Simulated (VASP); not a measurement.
# Hf (Fm-3m) in VASP: further runs

The runs below take Hf through relaxation of cell and atoms, single point, with PBE.

All numbers are computed with VASP 6.6.1; they aren't measurements. Logs are shortened: lines on timing, memory, paths and dates and some standing lists are left out, and cuts for length are marked.

### 1 The cell of the first run

Symmetry: Fm-3m, No. 225, cubic system. Conventional cell: a = 4.310 Å, b = 4.310 Å, c = 4.310 Å, α = 90.00°, β = 90.00°, γ = 90.00°. Hf (site symmetry m-3m) has 12 Hf at 3.05 Å within 4.0 Å.

### 2 Relaxation of cell and atoms, PBE

File INCAR:

```
SYSTEM = Hf
ALGO     = Normal         ! electronic algorithm
EDIFF    = 1E-7           ! SCF threshold, eV
EDIFFG   = -0.005         ! ionic threshold
ENCUT    = 600            ! plane-wave cutoff, eV
GGA      = PE             ! functional
IBRION   = 2              ! ionic algorithm
ISIF     = 3              ! what is computed and relaxed
ISMEAR   = -1             ! smearing method
LASPH    = .TRUE.         ! aspherical terms in the spheres
LCHARG   = .FALSE.        ! write CHGCAR
LREAL    = .FALSE.        ! projectors in reciprocal space
LWAVE    = .FALSE.        ! write WAVECAR
NELM     = 80             ! most SCF steps
NSW      = 100            ! ionic steps
PREC     = Accurate       ! precision mode
SIGMA    = 0.05           ! smearing width, eV
```

File KPOINTS:

```
k-points
0
G
  13 13 13
  0 0 0
```

File POSCAR:

```
Hf
1.0
    0.0000000000      2.1549485149      2.1549485149
    2.1549485149      0.0000000000      2.1549485149
    2.1549485149      2.1549485149      0.0000000000
Hf
1
Direct
    0.0000000000      0.0000000000      0.0000000000
```

Potentials or basis: VASP PAW PBE potentials, release 64 (Hf_pv).

Started as:

```sh
> cat potpaw_PBE.64/Hf_pv/POTCAR > POTCAR
> mpirun -np 1 vasp_std > vasp.out
```

OUTCAR:

```text
SYSTEM = Hf
   EDIFF = 1E-7
   EDIFFG = -0.005
   ENCUT = 600
   GGA = PE
   IBRION = 2
   ISIF = 3
   ISMEAR = -1
   LASPH = .TRUE.
   LREAL = .FALSE.
   NELM = 80
   NSW = 100
   PREC = Accurate

 ion  position               nearest neighbor table
   1  0.000  0.000  0.000-

  LATTYP: Found a face centered cubic cell.
 ALAT       =     4.3098970298

  Lattice vectors:

 A1 = (   0.0000000000,   2.1549485149,   2.1549485149)
 A2 = (   2.1549485149,   0.0000000000,   2.1549485149)
 A3 = (   2.1549485149,   2.1549485149,   0.0000000000)

Analysis of symmetry for initial positions (statically):
=====================================================================
 Subroutine PRICEL returns:
 Original cell was already a primitive cell.

 Routine SETGRP: Setting up the symmetry group for a
 face centered cubic supercell.

 Subroutine GETGRP returns: Found 48 space group operations
[... 9 lines left out ...]

 Routine SETGRP: Setting up the symmetry group for a
 face centered cubic supercell.

 Subroutine GETGRP returns: Found 48 space group operations
[... 11 lines left out ...]
                                     Primitive cell

  volume of cell :      20.0143

  direct lattice vectors                    reciprocal lattice vectors
     0.000000000  2.154948515  2.154948515    -0.232024105  0.232024105  0.232024105
     2.154948515  0.000000000  2.154948515     0.232024105 -0.232024105  0.232024105
     2.154948515  2.154948515  0.000000000     0.232024105  0.232024105 -0.232024105

  length of vectors
     3.047557416  3.047557416  3.047557416     0.401877538  0.401877538  0.401877538

  position of ions in fractional coordinates (direct lattice)
     0.000000000  0.000000000  0.000000000

  ion indices of the primitive-cell ions
   primitive index   ion index
                 1           1

----------------------------------------------------------------------------------------

 KPOINTS: k-points

Automatic generation of k-mesh.
 Grid dimensions read from file:
 generate k-points for:   13   13   13

 Generating k-lattice:

  Cartesian coordinates                     Fractional coordinates (reciprocal lattice)
    -0.017848008  0.017848008  0.017848008     0.076923077  0.000000000  0.000000000
     0.017848008 -0.017848008  0.017848008     0.000000000  0.076923077  0.000000000
     0.017848008  0.017848008 -0.017848008     0.000000000  0.000000000  0.076923077

  Length of vectors
     0.030913657  0.030913657  0.030913657

  Shift w.r.t. Gamma in fractional coordinates (k-lattice)
     0.000000000  0.000000000  0.000000000

 Subroutine IBZKPT returns following result:
 ===========================================

 Found     84 irreducible k-points:

 Following reciprocal coordinates:
            Coordinates               Weight
  0.000000  0.000000  0.000000      1.000000
  0.076923  0.000000  0.000000      8.000000
  0.153846  0.000000  0.000000      8.000000
  0.230769  0.000000  0.000000      8.000000
  0.307692  0.000000  0.000000      8.000000
  0.384615  0.000000  0.000000      8.000000
[... 16 lines left out ...]
  0.384615  0.153846  0.000000     24.000000
  0.461538  0.153846  0.000000     24.000000
 [... further k-points ...]
   k-points           NKPTS =     84   k-points in BZ     NKDIM =     84   number of bands    NBANDS=      9
   number of dos      NEDOS =    301   number of ions     NIONS =      1
   total plane-waves  NPLWV =  13824
   dimension x,y,z NGX =    24 NGY =   24 NGZ =   24
   dimension x,y,z NGXF=    48 NGYF=   48 NGZF=   48
   ions per type =               1
   NGX,Y,Z   is equivalent  to a cutoff of  13.09, 13.09, 13.09 a.u.
   NGXF,Y,Z  is equivalent  to a cutoff of  26.18, 26.18, 26.18 a.u.
 SYSTEM =  Hf
   PREC   = accura    normal or accurate (medium, high low for compatibility)
   ISTART =      0    job   : 0-new  1-cont  2-samecut
   ICHARG =      2    charge: 1-file 2-atom 10-const
   ISPIN  =      1    spin polarized calculation?
   LNONCOLLINEAR =      F non collinear calculations
   LSORBIT =      F    spin-orbit coupling
   LASPH  =      T    aspherical Exc in radial PAW
   ENCUT  =  600.0 eV  44.10 Ry    6.64 a.u.   6.09  6.09  6.09*2*pi/ulx,y,z
   NELM   =     80;   NELMIN=  2; NELMDL= -5     # of ELM steps
   EDIFF  = 0.1E-06   stopping-criterion for ELM
   LREAL  =      F    real-space projection
   EDIFFG = -.5E-02   stopping-criterion for IOM
   NSW    =    100    number of steps for IOM
   IBRION =      2    ionic relax: 0-MD 1-quasi-New 2-CG
   NFREE  =      1    steps in history (QN), initial steepest desc. (CG)
   ISIF   =      3    stress and relaxation
   ISYM   =      2    0-nonsym 1-usesym 2-fastsym
   POTIM  = 0.5000    time-step for ionic-motion
   TEBEG  =    0.0;   TEEND  =   0.0 temperature during run
   PSTRESS=    0.0 pullay stress
   NELECT =      10.0000    total number of electrons
   NUPDOWN=      -1.0000    fix difference up-down
   EMIN   =  10.00;   EMAX   =-10.00  energy-range for DOS
   EFERMI =   0.00;   METHOD = LEGACY
   ISMEAR =    -1;   SIGMA  =   0.05  broadening in eV -4-tet -1-fermi 0-gaus
   EFERMI_NEDOS =   21; number of points for ismear=-14 and -15
   IALGO  =     38    algorithm
   IMIX   =      4    mixing-type and parameters
     AMIX     =   0.40;   BMIX     =  1.00
     AMIX_MAG =   1.60;   BMIX_MAG =  1.00
  volume/ion in A,a.u.               =      20.01       135.06
  Fermi-wavevector in a.u.,A,eV,Ry     =   1.299056  2.454860 22.960470  1.687547
  Thomas-Fermi vector in A             =   2.430345
   LORBIT       =      0    0 simple, 1 ext, 2 COOP (PROOUT), +10 PAW based schemes
   GGA     = PE    functional components
   LHFCALC =     F    Hartree Fock is set to
   AEXX    =    0.0000 exact exchange contribution
   IVDW    =     0    specifies the selected vdW correction
   LEPSILON=     F    determine dielectric tensor
   LRPA    =     F    only Hartree local field effects (RPA)
 conjugate gradient relaxation of ions
 non-spin polarized calculation
  energy-cutoff  :      600.00
  volume of cell :       20.01
 maximum number of plane-waves:       684
   NGX = 13   NGY = 13   NGZ = 13

--------------------------------------- Ionic step        1  -------------------------------------------

 number of electron      10.0000000 magnetization

 Free energy of the ion-electron system (eV)
  ---------------------------------------------------
  ext. energy  EPLUGINS =         0.00000000
  ---------------------------------------------------
  free energy    TOTEN  =        -9.75613695 eV

  energy without entropy =       -9.74463251  energy(sigma->0) =       -9.75038473

------------------------ aborting loop because EDIFF is reached ----------------------------------------

  FORCE on cell =-STRESS in cart. coord.  units (eV):
  Direction    XX          YY          ZZ          XY          YZ          ZX
  --------------------------------------------------------------------------------------
  -------------------------------------------------------------------------------------
  Total        1.8341285      1.8341285      1.8341285      0.0000000     -0.0000000      0.0000000
  in kB      146.8248764    146.8248764    146.8248764      0.0000000     -0.0000000      0.0000000
  external PRESSURE =     146.8248764 kB  Pullay stress =       0.0000000 kB
[... 86 lines left out ...]
  FREE ENERGIE OF THE ION-ELECTRON SYSTEM (eV)
  ---------------------------------------------------
  free  energy   TOTEN  =        -9.8592351995 eV

  energy  without entropy=       -9.8470896603  energy(sigma->0) =       -9.85316243

[... ionic steps 4 to 15 ...]

--------------------------------------- Ionic step       16  -------------------------------------------

 number of electron       9.9999999 magnetization

------------------------ aborting loop because EDIFF is reached ----------------------------------------

  FORCE on cell =-STRESS in cart. coord.  units (eV):
  Direction    XX          YY          ZZ          XY          YZ          ZX
  --------------------------------------------------------------------------------------
  -------------------------------------------------------------------------------------
  Total        0.0073993      0.0073993      0.0073993      0.0000000     -0.0000000      0.0000000
  in kB        0.5280541      0.5280541      0.5280541      0.0000000     -0.0000000      0.0000000
  external PRESSURE =       0.5280541 kB  Pullay stress =       0.0000000 kB
[... 55 lines left out ...]
  energy  without entropy=       -9.8472329425  energy(sigma->0) =       -9.85327420

--------------------------------------- Ionic step       18  -------------------------------------------

 number of electron       9.9999999 magnetization

 Free energy of the ion-electron system (eV)
  ---------------------------------------------------
  ext. energy  EPLUGINS =         0.00000000
  ---------------------------------------------------
  free energy    TOTEN  =        -9.85931906 eV

  energy without entropy =       -9.84725220  energy(sigma->0) =       -9.85328563

 E-fermi :   4.7030     XC(G=0): -11.2674

 val. band max:        4.6894680184   @ k =   0.3077   0.0000   0.0000
 cond. band min:       4.7175417999   @ k =  -0.2308   0.0769   0.0000
 fundamental gap:      0.0280737815
 Fermi energy:         4.7030235188

 k-point     1 :       0.0000    0.0000    0.0000
  band No.  band energies     occupation
      1     -25.3152      2.00000
      2     -25.3152      2.00000
      3     -25.3152      2.00000
      4      -2.4841      2.00000
      5       6.1155      0.00000
      6       6.1155      0.00000
      7       6.1155      0.00000
      8       8.8911      0.00000
      9       8.8911      0.00000
[... 265 lines left out ...]
 k-point    24 :       0.4615    0.1538    0.0000
  band No.  band energies     occupation
      1     -26.0153      2.00000
      2     -25.5111      2.00000
      3     -25.4637      2.00000
      4       1.5638      2.00000
      5       4.2456      1.99979
      6       5.3776      0.00000
      7       6.6884      0.00000
      8      10.6748      0.00000
      9      11.0802      0.00000

 [... further k-points ...]
[... 5 lines left out ...]
  --------------------------------------------------------------------------------------
  -------------------------------------------------------------------------------------
  Total        0.0000252      0.0000252      0.0000252     -0.0000000     -0.0000000      0.0000000
  in kB        0.0017996      0.0017996      0.0017996     -0.0000000     -0.0000000      0.0000000
  external PRESSURE =       0.0017996 kB  Pullay stress =       0.0000000 kB
[... 16 lines left out ...]
  FREE ENERGIE OF THE ION-ELECTRON SYSTEM (eV)
  ---------------------------------------------------
  free  energy   TOTEN  =        -9.8593190586 eV

  energy  without entropy=       -9.8472522038  energy(sigma->0) =       -9.85328563

 reached required accuracy - stopping structural energy minimisation
```

It took 56 s on 1 thread of Intel Xeon Platinum 8488C (Sapphire Rapids), shared host; peak memory 0.16 GiB.

Results:

- Free energy: -9.8593 eV
- Relaxed volume: 22.46 Å³/atom
- Relaxed cell: a = 3.167 Å, b = 3.167 Å, c = 3.167 Å, α = 60.00°, β = 60.00°, γ = 60.00°
- Space group after relaxing (to 0.05 Å): Fm-3m (No. 225)
- Energy gained by relaxing: 103.2 meV/atom
- Ionic steps: 18
- Pressure after relaxing: 0.0 GPa
- Band gap on the k mesh: zero (band 5 reaches 6.12 eV, above the bottom of band 6 at 4.17 eV)

Step by step:
```
step  energy change (eV)  largest force (eV/Å)  pressure (GPa)  volume (Å³)
   1              0.0000                0.0000           14.68        20.01
   2              0.0281                0.0000          -11.32        25.81
   3             -0.1031                0.0000           -0.34        22.54
   4             -0.1032                0.0000           -0.04        22.47
   5             -0.1032                0.0000            0.20        22.42
   6             -0.1032                0.0000            0.20        22.42
   7             -0.1032                0.0000            0.18        22.42
   8             -0.1032                0.0000            0.18        22.42
   9             -0.1032                0.0000            0.18        22.42
  10             -0.1032                0.0000            0.18        22.42
  11             -0.1032                0.0000            0.18        22.42
  12             -0.1032                0.0000            0.18        22.43
  13             -0.1032                0.0000            0.16        22.43
  14             -0.1032                0.0000            0.15        22.43
  15             -0.1032                0.0000            0.12        22.44
  16             -0.1032                0.0000            0.05        22.45
  17             -0.1032                0.0000           -0.07        22.48
  18             -0.1032                0.0000            0.00        22.46
```

Final structure:
```
Hf
1.0
     0.00000    2.23943    2.23943
     2.23943    0.00000    2.23943
     2.23943    2.23943    0.00000
Hf
1
Direct
  0.00000 0.00000 0.00000
```

Caveat: spin-orbit coupling is left out, which moves the levels of the heavy elements.

[end of part 1 of 2]
